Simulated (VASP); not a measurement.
Mg33O32 (a cell with a defect): single point with PBEsol

System: Mg33O32 (a cell with a defect).

```
O Mg
1.0
     8.42881    0.00000    0.00000
     0.00000    8.42881    0.00000
     0.00000    0.00000    8.42881
O Mg
32 33
Direct
  0.24895 0.00120 0.00092
  0.25112 0.99508 0.50172
  0.25117 0.50191 0.99503
  0.25113 0.50181 0.50124
  0.74996 0.00068 0.00044
  0.75048 0.00119 0.49947
  0.75046 0.49967 0.00093
  0.74428 0.50188 0.50172
  0.99821 0.24893 0.99500
  0.99854 0.24936 0.50119
  0.00044 0.74966 0.00093
  0.99821 0.75568 0.50175
  0.49895 0.25116 0.00093
  0.50500 0.24895 0.50177
  0.49947 0.75018 0.00048
  0.49901 0.74974 0.49946
  0.99817 0.99506 0.24871
  0.00045 0.00121 0.74945
  0.99833 0.50170 0.24916
  0.99829 0.50190 0.75546
  0.49898 0.00120 0.25094
  0.49945 0.00071 0.74994
  0.50511 0.50194 0.24871
  0.49895 0.49969 0.74951
  0.25099 0.24907 0.24908
  0.25113 0.24903 0.75549
  0.25120 0.75588 0.24874
  0.24900 0.74969 0.74949
  0.74431 0.24891 0.24872
  0.75049 0.25116 0.74945
  0.75045 0.74970 0.25094
  0.74997 0.75017 0.74997
  0.99909 0.99477 0.99455
  0.99875 0.99874 0.50116
  0.99877 0.50135 0.99862
  0.96897 0.53092 0.53073
  0.49998 0.00018 0.99993
  0.50540 0.99477 0.50082
  0.50538 0.50100 0.99455
  0.50136 0.50141 0.50119
  0.25062 0.24949 0.99864
  0.28031 0.21972 0.53082
  0.25029 0.75613 0.99452
  0.25066 0.75212 0.50121
  0.74402 0.24982 0.99452
  0.74801 0.24949 0.50115
  0.74945 0.75068 0.99991
  0.74405 0.75610 0.50084
  0.25063 0.99878 0.24923
  0.25027 0.99479 0.75591
  0.28055 0.53134 0.21969
  0.25066 0.50140 0.75186
  0.74401 0.99472 0.24959
  0.74945 0.00017 0.75048
  0.74804 0.50138 0.24924
  0.74403 0.50102 0.75589
  0.96897 0.21973 0.21977
  0.99879 0.24952 0.75183
  0.99873 0.75205 0.24928
  0.99913 0.75606 0.75587
  0.50133 0.24950 0.24928
  0.50538 0.24985 0.75589
  0.50549 0.75620 0.24963
  0.49999 0.75071 0.75050
  0.12490 0.37558 0.37503
```

```json
{"Program": "VASP 6.6.1", "Task": "single point", "Functional": "PBEsol", "Potentials or basis": "VASP PAW PBE potentials, release 64 (O, Mg)", "Cutoff": "520 eV", "k mesh": "1 × 1 × 1", "Occupations": "fermi-dirac, width 0.05 eV", "Spin": "no spin polarisation", "Dipole correction": "no", "Charge": "2", "Further INCAR settings": "LREAL = Auto; ALGO = Normal; EDIFF = 1e-06; NBANDS = 167; NELECT = 256.0"}
```

| Item | Value |
| --- | --- |
| Largest force | 0.037 eV/Å |

Forces on the atoms (eV/Å):
```
O   -0.007  0.009  0.009
O   -0.010  0.005 -0.014
O   -0.012 -0.012  0.002
O    0.003  0.003  0.013
O    0.005  0.012  0.009
O    0.008  0.009 -0.006
O    0.008 -0.005  0.011
O    0.008 -0.013 -0.014
O    0.014  0.016  0.003
O   -0.011 -0.012  0.017
O    0.007 -0.007  0.012
O    0.013 -0.004 -0.017
O   -0.010  0.009  0.009
O   -0.003  0.012 -0.018
O   -0.013 -0.005  0.010
O   -0.012 -0.008 -0.004
O    0.016  0.003  0.016
O    0.006  0.009 -0.008
O   -0.006  0.012 -0.018
O    0.012 -0.015 -0.002
O   -0.010  0.009  0.007
O   -0.010  0.011 -0.006
O   -0.004 -0.014  0.014
O   -0.010 -0.004 -0.008
O    0.013 -0.009 -0.015
O   -0.013  0.010  0.000
O   -0.014 -0.005  0.012
O   -0.009 -0.008 -0.008
O    0.003  0.015  0.016
O    0.008  0.009 -0.008
O    0.009 -0.009  0.009
O    0.006 -0.008 -0.007
Mg   0.005 -0.004 -0.004
Mg  -0.004 -0.014  0.003
Mg  -0.004  0.004 -0.017
Mg  -0.018  0.023  0.021
Mg  -0.003  0.001  0.003
Mg   0.003 -0.004 -0.005
Mg   0.005 -0.004 -0.006
Mg   0.017  0.004  0.003
Mg   0.006 -0.005 -0.020
Mg   0.019 -0.018  0.017
Mg  -0.004  0.004 -0.003
Mg   0.005  0.015  0.002
Mg  -0.002  0.005 -0.001
Mg  -0.015 -0.006  0.004
Mg   0.002 -0.001  0.003
Mg  -0.004  0.004 -0.006
Mg   0.006 -0.017 -0.003
Mg  -0.003 -0.005  0.003
Mg   0.020  0.015 -0.027
Mg   0.006  0.004  0.015
Mg  -0.003 -0.002  0.006
Mg   0.002  0.002 -0.003
Mg  -0.015  0.004 -0.004
Mg  -0.003 -0.004  0.004
Mg  -0.017 -0.017 -0.024
Mg  -0.005 -0.006  0.018
Mg  -0.004  0.018 -0.005
Mg   0.004  0.004  0.003
Mg   0.019 -0.008 -0.006
Mg   0.002  0.004  0.004
Mg   0.001  0.003  0.005
Mg  -0.002 -0.002 -0.003
Mg  -0.002 -0.008  0.010
```

Levels at points of the mesh, in eV from the Fermi level:
```
           k point  band 125  band 126  band 127  band 128  band 129  band 130  band 131  band 132
(0.00, 0.00, 0.00)     -1.84     -1.32     -1.32     -1.32      3.13      5.74      5.98      5.98
```

It took 3.3 min on 1 thread of Intel(R) Xeon(R) Platinum 8259CL CPU @ 2.50GHz (Skylake/Cascade Lake) (shared host), peak memory 0.54 GiB.

Caveat: the k points lie up to 0.75 Å⁻¹ apart; the cell carries a net charge on a neutralising background, which shifts energy and pressure; the cell is charged against a uniform background, so pressure and absolute levels hang on convention; the PAW data sets were made with another functional, which shifts forces and pressure a little.
